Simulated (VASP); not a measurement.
The system is GeBr2.

```
Ge Br
1.0
     3.86000    0.00000    0.00000
    -1.93000    3.34286    0.00000
     0.00000    0.00000    6.17600
Ge Br
1 2
Direct
  0.00000 0.00000 0.00000
  0.33333 0.66667 0.25000
  0.66667 0.33333 0.75000
```

```yaml
Program: VASP 6.6.1
Task: relaxation of cell and atoms
Functional: LDA
Potentials_or_basis: VASP PAW LDA potentials, release 64 (Ge_d, Br)
Cutoff: 500 eV
k_mesh: 5 × 5 × 3
Occupations: fermi-dirac, width 0.02 eV
Spin: no spin polarisation
```

At the start: pressure 2.8 GPa; volume 26.56 Å³/atom.

**Question.** Where does the relaxation end?

**Answer.** Over 12 steps the energy falls by 17.6 meV/atom and the volume is 27.07 Å³/atom (+1.9 %); space group P-3m1 (No. 164, to 0.1 Å) before and after.

Step by step:
| step | energy change (eV) | largest force (eV/Å) | pressure (GPa) | volume (Å³) |
| --- | --- | --- | --- | --- |
| 1 | 0.0000 | 0.5251 | 2.84 | 79.69 |
| 2 | -0.0414 | 0.0379 | -0.92 | 85.24 |
| 3 | -0.0455 | 0.0851 | -0.10 | 83.89 |
| 4 | -0.0455 | 0.0770 | -0.17 | 83.98 |
| 5 | -0.0464 | 0.0713 | -0.17 | 83.77 |
| 6 | -0.0488 | 0.0539 | -0.11 | 83.15 |
| 7 | -0.0519 | 0.0161 | -0.04 | 81.92 |
| 8 | -0.0488 | 0.0790 | 0.26 | 79.49 |
| 9 | -0.0524 | 0.0024 | 0.07 | 81.29 |
| 10 | -0.0526 | 0.0264 | -0.17 | 81.53 |
| 11 | -0.0526 | 0.0195 | -0.12 | 81.46 |
| 12 | -0.0528 | 0.0047 | 0.02 | 81.20 |

Final structure:
```
Ge Br
1.0
     3.92345    0.00000    0.00000
    -1.96173    3.39781    0.00000
     0.00000    0.00000    6.09122
Ge Br
1 2
Cartesian
  0.0000 0.0000 0.0000
  0.0000 2.2652 1.5976
  1.9617 1.1326 4.4936
```

Run time: the LDA cell relaxation behind this (3 atoms in its input) needed 3.5 min on one MPI rank of Intel Xeon 8259CL. Command: `mpirun -np 1 vasp_std > vasp.out`. The host was shared, so the time is rough.
